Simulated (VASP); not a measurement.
# P (P6_222) in VASP: notebook, part 2 of 2

VASP 6.6.1. The steps go on from the part before.

### Step 5. Single point, PBE

This run uses another cell than the first one, of 16.16 Å³/atom, 1.239 times its volume.

Contents of INCAR:

```
SYSTEM = P
ALGO = Normal
EDIFF = 1E-6
ENCUT = 500
GGA = PE
GGA_COMPAT = .False.
ISIF = 2
ISMEAR = 0
LASPH = .True.
LCHARG = .True.
LELF = .True.
LREAL = .False.
LVHAR = .True.
LWAVE = .False.
NBANDS = 14
NELM = 120
PREC = Accurate
SIGMA = 0.1
```

Contents of KPOINTS:

```
k-points
0
Gamma
  18 18 10
  0 0 0
```

Contents of POSCAR:

```
P
1.0
    3.3745915476      0.0000000000      0.0000000000
   -1.6872957738      2.9224820076      0.0000000000
    0.0000000000      0.0000000000      4.9154836358
P
3
Direct
    0.0000000000      0.5000000000      0.6666666667
    0.5000000000      0.5000000000      0.3333333333
    0.5000000000      0.0000000000      0.0000000000
```

Potentials or basis: VASP PAW PBE potentials, release 64 (P).

Started as:

```console
$ cat potpaw_PBE.64/P/POTCAR > POTCAR
$ mpirun -np 1 vasp_std > vasp.out
```

OUTCAR:

```text
SYSTEM = P
   EDIFF = 1E-6
   ENCUT = 500
   GGA = PE
   ISIF = 2
   ISMEAR = 0
   LASPH = .True.
   LREAL = .False.
   NELM = 120
   PREC = Accurate

 ion  position               nearest neighbor table
   1  0.000  0.500  0.667-   3 2.35   3 2.35   2 2.35   2 2.35
   2  0.500  0.500  0.333-   3 2.35   3 2.35   1 2.35   1 2.35
   3  0.500  0.000  0.000-   1 2.35   2 2.35   2 2.35   1 2.35

  LATTYP: Found a hexagonal cell.
 ALAT       =     3.3745915476
 C/A-ratio  =     1.4566158797

  Lattice vectors:

 A1 = (   3.3745915476,   0.0000000000,   0.0000000000)
 A2 = (  -1.6872957738,   2.9224820076,   0.0000000000)
 A3 = (   0.0000000000,   0.0000000000,   4.9154836358)

Analysis of symmetry for initial positions (statically):
=====================================================================
 Subroutine PRICEL returns:
 Original cell was already a primitive cell.

 Routine SETGRP: Setting up the symmetry group for a
 hexagonal supercell.

 Subroutine GETGRP returns: Found 12 space group operations
 (whereof  4 operations were pure point group operations)
 out of a pool of 24 trial point group operations.

The static configuration has the point symmetry D_2 .
 The point group associated with its full space group is D_6 .

Analysis of symmetry for dynamics (positions and initial velocities):
=====================================================================
 Subroutine PRICEL returns:
 Original cell was already a primitive cell.

 Routine SETGRP: Setting up the symmetry group for a
 hexagonal supercell.

 Subroutine GETGRP returns: Found 12 space group operations
 (whereof  4 operations were pure point group operations)
 out of a pool of 24 trial point group operations.

The dynamic configuration has the point symmetry D_2 .
 The point group associated with its full space group is D_6 .

 Subroutine INISYM returns: Found 12 space group operations
 (whereof  4 operations are pure point group operations),
 and found     1 'primitive' translations

----------------------------------------------------------------------------------------

                                     Primitive cell

  volume of cell :      48.4774

  direct lattice vectors                    reciprocal lattice vectors
     3.374591548  0.000000000  0.000000000     0.296332159  0.171087452  0.000000000
    -1.687295774  2.922482008  0.000000000     0.000000000  0.342174904  0.000000000
     0.000000000  0.000000000  4.915483636     0.000000000  0.000000000  0.203438781

  length of vectors
     3.374591548  3.374591548  4.915483636     0.342174904  0.342174904  0.203438781

  position of ions in fractional coordinates (direct lattice)
     0.000000000  0.500000000  0.666666667
     0.500000000  0.500000000  0.333333333
     0.500000000  0.000000000  0.000000000

  ion indices of the primitive-cell ions
   primitive index   ion index
                 1           1
                 2           2
                 3           3

----------------------------------------------------------------------------------------

 KPOINTS: k-points

Automatic generation of k-mesh.
 Grid dimensions read from file:
 generate k-points for:   18   18   10

 Generating k-lattice:
[... 23 lines left out ...]
  0.222222 -0.000000  0.000000      6.000000
  0.277778 -0.000000  0.000000      6.000000
[... 16 lines left out ...]
  0.333333  0.111111  0.000000     12.000000
  0.388889  0.111111  0.000000     12.000000
 [... further k-points ...]
   k-points           NKPTS =    222   k-points in BZ     NKDIM =    222   number of bands    NBANDS=     14
   number of dos      NEDOS =    301   number of ions     NIONS =      3
   total plane-waves  NPLWV =  28224
   dimension x,y,z NGX =    28 NGY =   28 NGZ =   36
   dimension x,y,z NGXF=    56 NGYF=   56 NGZF=   72
   ions per type =               3
   NGX,Y,Z   is equivalent  to a cutoff of  13.79, 13.79, 12.18 a.u.
   NGXF,Y,Z  is equivalent  to a cutoff of  27.59, 27.59, 24.35 a.u.
 SYSTEM =  P
   PREC   = accura    normal or accurate (medium, high low for compatibility)
   ISTART =      0    job   : 0-new  1-cont  2-samecut
   ICHARG =      2    charge: 1-file 2-atom 10-const
   ISPIN  =      1    spin polarized calculation?
   LNONCOLLINEAR =      F non collinear calculations
   LSORBIT =      F    spin-orbit coupling
   LASPH  =      T    aspherical Exc in radial PAW
   ENCUT  =  500.0 eV  36.75 Ry    6.06 a.u.   6.15  6.15  8.96*2*pi/ulx,y,z
   NELM   =    120;   NELMIN=  2; NELMDL= -5     # of ELM steps
   EDIFF  = 0.1E-05   stopping-criterion for ELM
   LREAL  =      F    real-space projection
   EDIFFG = 0.1E-04   stopping-criterion for IOM
   NSW    =      0    number of steps for IOM
   IBRION =     -1    ionic relax: 0-MD 1-quasi-New 2-CG
   NFREE  =      0    steps in history (QN), initial steepest desc. (CG)
   ISIF   =      2    stress and relaxation
   ISYM   =      2    0-nonsym 1-usesym 2-fastsym
   POTIM  = 0.5000    time-step for ionic-motion
   TEBEG  =    0.0;   TEEND  =   0.0 temperature during run
   PSTRESS=    0.0 pullay stress
   NELECT =      15.0000    total number of electrons
   NUPDOWN=      -1.0000    fix difference up-down
   EMIN   =  10.00;   EMAX   =-10.00  energy-range for DOS
   EFERMI =   0.00;   METHOD = LEGACY
   ISMEAR =     0;   SIGMA  =   0.10  broadening in eV -4-tet -1-fermi 0-gaus
   EFERMI_NEDOS =   21; number of points for ismear=-14 and -15
   IALGO  =     38    algorithm
   IMIX   =      4    mixing-type and parameters
     AMIX     =   0.40;   BMIX     =  1.00
     AMIX_MAG =   1.60;   BMIX_MAG =  1.00
  volume/ion in A,a.u.               =      16.16       109.05
  Fermi-wavevector in a.u.,A,eV,Ry     =   1.107283  2.092462 16.681786  1.226077
  Thomas-Fermi vector in A             =   2.243796
   LORBIT       =      0    0 simple, 1 ext, 2 COOP (PROOUT), +10 PAW based schemes
   GGA     = PE    functional components
   LHFCALC =     F    Hartree Fock is set to
   AEXX    =    0.0000 exact exchange contribution
   IVDW    =     0    specifies the selected vdW correction
   LEPSILON=     F    determine dielectric tensor
   LRPA    =     F    only Hartree local field effects (RPA)
 non-spin polarized calculation
 Gauss-broadening in eV      SIGMA  =   0.10
  energy-cutoff  :      500.00
  volume of cell :       48.48
 maximum number of plane-waves:      1248
 NGX is ok and might be reduce to    28
   NGX = 13   NGY = 13   NGZ = 17

 number of electron      14.9999997 magnetization

 Free energy of the ion-electron system (eV)
  ---------------------------------------------------
  ext. energy  EPLUGINS =         0.00000000
  ---------------------------------------------------
  free energy    TOTEN  =       -14.84041246 eV

  energy without entropy =      -14.83433091  energy(sigma->0) =      -14.83737169

 E-fermi :   8.4331     XC(G=0): -10.8128

 val. band max:        8.4228208330   @ k =   0.3889   0.0556   0.4000
 cond. band min:       8.4395727598   @ k =   0.2778   0.2222   0.1000
 fundamental gap:      0.0167519267
 Fermi energy:         8.4331365411

 k-point     1 :       0.0000    0.0000    0.0000
  band No.  band energies     occupation
      1      -7.5216      2.00000
      2      -2.0266      2.00000
      3      -2.0266      2.00000
      4       5.3546      2.00000
      5       7.3688      2.00000
      6       7.3688      2.00000
      7       9.8788      0.00000
      8       9.8788      0.00000
      9      11.2482      0.00000
     10      11.2482      0.00000
     11      12.6727      0.00000
     12      13.0274      0.00000
     13      13.0274      0.00000
     14      13.0495      0.00000
[... 377 lines left out ...]
      1      -4.7947      2.00000
      2      -2.8191      2.00000
      3      -0.0463      2.00000
      4       1.8751      2.00000
      5       3.0155      2.00000
      6       4.1335      2.00000
      7       5.1008      2.00000
      8       7.5605      2.00000
      9       9.0404      0.00000
     10      10.0948      0.00000
     11      13.3854      0.00000
     12      14.2237      0.00000
     13      16.2171      0.00000
     14      17.8072      0.00000

 [... further k-points ...]
[... 5 lines left out ...]
  --------------------------------------------------------------------------------------
  -------------------------------------------------------------------------------------
  Total       -0.0494060     -0.0494060     -0.0768057      0.0000000      0.0000000      0.0000000
  in kB       -1.6328662     -1.6328662     -2.5384278      0.0000000      0.0000000      0.0000000
  external PRESSURE =      -1.9347201 kB  Pullay stress =       0.0000000 kB

 VOLUME and BASIS-vectors are now :
 -----------------------------------------------------------------------------
  energy-cutoff  :      500.00
  volume of cell :       48.48
      direct lattice vectors                 reciprocal lattice vectors
     3.374591548  0.000000000  0.000000000     0.296332159  0.171087452  0.000000000
    -1.687295774  2.922482008  0.000000000     0.000000000  0.342174904  0.000000000
     0.000000000  0.000000000  4.915483636     0.000000000  0.000000000  0.203438781

 POSITION                                       TOTAL-FORCE (eV/Angst)
 -----------------------------------------------------------------------------------
     -0.84365      1.46124      3.27699         0.000000     -0.000000     -0.000000
      0.84365      1.46124      1.63849        -0.000000     -0.000000      0.000000
      1.68730      0.00000      0.00000        -0.000000      0.000000     -0.000000
 -----------------------------------------------------------------------------------
    total drift:                                0.000000     -0.000000      0.000000

  FREE ENERGIE OF THE ION-ELECTRON SYSTEM (eV)
  ---------------------------------------------------
  free  energy   TOTEN  =       -14.8404124624 eV

  energy  without entropy=      -14.8343309077  energy(sigma->0) =      -14.83737169
```

stdout:

```text
POSCAR found type information on POSCAR P
 POSCAR found :  1 types and       3 ions
 scaLAPACK will be used
 LDA part: xc-table for (Slater+PW92), standard interpolation
 POSCAR, INCAR and KPOINTS ok, starting setup
 FFT: planning ... GRIDC
 FFT: planning ... GRID_SOFT
 FFT: planning ... GRID
 WAVECAR not read
 entering main loop
```

Wall time 3.3 min (1 thread of Intel Xeon 8259CL, shared host); peak memory 0.24 GiB.

Results:

| Item | Value |
| --- | --- |
| Free energy | -14.8404 eV |
| Pressure | -0.2 GPa |

Stress tensor (GPa, compression positive):
```
-0.16  0.00  0.00
 0.00 -0.16  0.00
 0.00  0.00 -0.25
```

Levels at points of the mesh, in eV from the Fermi level:
| k point | band 5 | band 6 | band 7 | band 8 | band 9 | band 10 | band 11 | band 12 |
| --- | --- | --- | --- | --- | --- | --- | --- | --- |
| (0.00, 0.00, 0.00) | -1.06 | -1.06 | 1.45 | 1.45 | 2.82 | 2.82 | 4.24 | 4.59 |
| (0.50, 0.00, 0.00) | -5.54 | -4.32 | -3.03 | -0.99 | 1.34 | 1.69 | 3.79 | 4.56 |
| (0.00, 0.00, 0.50) | -2.04 | -2.04 | -1.21 | 2.05 | 2.05 | 2.96 | 2.96 | 3.90 |
| (0.50, 0.00, 0.50) | -3.66 | -3.25 | -1.43 | -0.19 | 1.11 | 1.56 | 2.38 | 3.21 |

### Step 6. Summary

| task | cell | k mesh | gap on the mesh (eV) | pressure (GPa) |
| --- | --- | --- | --- | --- |
| single point | a = 3.425, b = 3.425, c = 3.850 Å, angles 90.0, 90.0, 120.0°, 3 atoms | 6 × 6 × 4 | none | 31.7 |
| single point | a = 3.345, b = 3.345, c = 4.912 Å, angles 90.0, 90.0, 120.0°, 3 atoms | 6 × 6 × 4 | none | -0.1 |
| relaxation of cell and atoms | relaxed from a = 3.425, b = 3.425, c = 3.850 Å, angles 90.0, 90.0, 120.0°, 3 atoms | 6 × 6 × 4 | none | 0.0 |
| single point | a = 3.375, b = 3.375, c = 4.915 Å, angles 90.0, 90.0, 120.0°, 3 atoms | 18 × 18 × 10 | none | -0.2 |

Alike in all rows: level PBE; potentials or basis VASP PAW PBE potentials, release 64 (P); no spin polarisation; cutoff (eV) 500; smearing gaussian 0.1 eV.

Caveats: some runs use coarse meshes; the volume moved by over 15 % at a fixed basis, so the end points are rough (some runs).

Total energies depend on the potentials used, so only differences within one code and one set of settings carry meaning.
